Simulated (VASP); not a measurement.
Here is a VASP 6.6.1 calculation.

The input POSCAR:

```
CsOsC3N3
1.0
    0.0000000000      5.2237486818      5.2237486818
    5.2237486818      0.0000000000      5.2237486818
    5.2237486818      5.2237486818      0.0000000000
Cs Os C N
2 2 6 6
Direct
    0.2500000000      0.2500000000      0.2500000000
    0.7500000000      0.7500000000      0.7500000000
    0.0000000000      0.0000000000      0.0000000000
    0.5000000000      0.5000000000      0.5000000000
    0.8056236620      0.1943763380      0.1943763380
    0.1943763380      0.8056236620      0.1943763380
    0.1943763380      0.1943763380      0.8056236620
    0.1943763380      0.8056236620      0.8056236620
    0.8056236620      0.1943763380      0.8056236620
    0.8056236620      0.8056236620      0.1943763380
    0.6925683802      0.3074316198      0.3074316198
    0.3074316198      0.6925683802      0.3074316198
    0.3074316198      0.3074316198      0.6925683802
    0.3074316198      0.6925683802      0.6925683802
    0.6925683802      0.3074316198      0.6925683802
    0.6925683802      0.6925683802      0.3074316198
```

INCAR.step1

```
  ALGO = Normal
  EDIFF = 1E-4
  ENCUT = 520
  GGA = PE
  ISMEAR = 0
  LASPH = True
  LCHARG = False
  LREAL = Auto
  LWAVE = True
  NBANDS = 58
  NELM = 100
  PREC = Accurate
  SIGMA = 0.02
```

INCAR.step2

```
  ALGO = Normal
  EDIFF = 1E-7
  ENCUT = 520
  ISIF = 2
  ISMEAR = 0
  ISTART = 1
  LASPH = True
  LCHARG = False
  LMIXTAU = True
  LREAL = Auto
  LWAVE = False
  METAGGA = R2SCAN
  NBANDS = 58
  NELM = 100
  PREC = Accurate
  SIGMA = 0.02
```

KPOINTS

```
k-points
0
Gamma
  6 6 6
```

Potentials or basis: VASP PAW PBE potentials, release 64 (Cs_sv, Os, C, N).

Launch:

```console
$ cat potpaw_PBE.64/Cs_sv/POTCAR potpaw_PBE.64/Os/POTCAR potpaw_PBE.64/C/POTCAR potpaw_PBE.64/N/POTCAR > POTCAR
$ cp INCAR.step1 INCAR
$ mpirun -np 1 vasp_std > vasp.out
$ cp INCAR.step2 INCAR
$ mpirun -np 1 vasp_std > vasp.out
```

Task: Predict the largest force.

Result: 0.568 eV/Å.

Task: Predict the pressure.

Result: -1.3 GPa.

Task: Predict the band gap on the k mesh.

Result: 2.72 eV (least direct gap 2.74 eV).

Forces on the atoms (eV/Å):
```
Cs   0.000  0.000  0.000
Cs   0.000  0.000  0.000
Os   0.000  0.000  0.000
Os   0.000  0.000  0.000
C    0.439  0.000  0.000
C    0.000  0.439  0.000
C    0.000  0.000  0.439
C   -0.439  0.000  0.000
C    0.000 -0.439  0.000
C    0.000  0.000 -0.439
N   -0.568  0.000  0.000
N    0.000 -0.568  0.000
N    0.000  0.000 -0.568
N    0.568  0.000  0.000
N    0.000  0.568  0.000
N    0.000  0.000  0.568
```

Caveat: the PAW data sets were made with another functional, which shifts forces and pressure a little; spin-orbit coupling is left out, which moves the levels of the heavy elements. A k mesh can miss the band edges.

Run time: the r2SCAN single point behind this (16 atoms in its input) took 14 min on one MPI rank of Intel Xeon 6975P-C (Granite Rapids). The host was shared with other jobs.
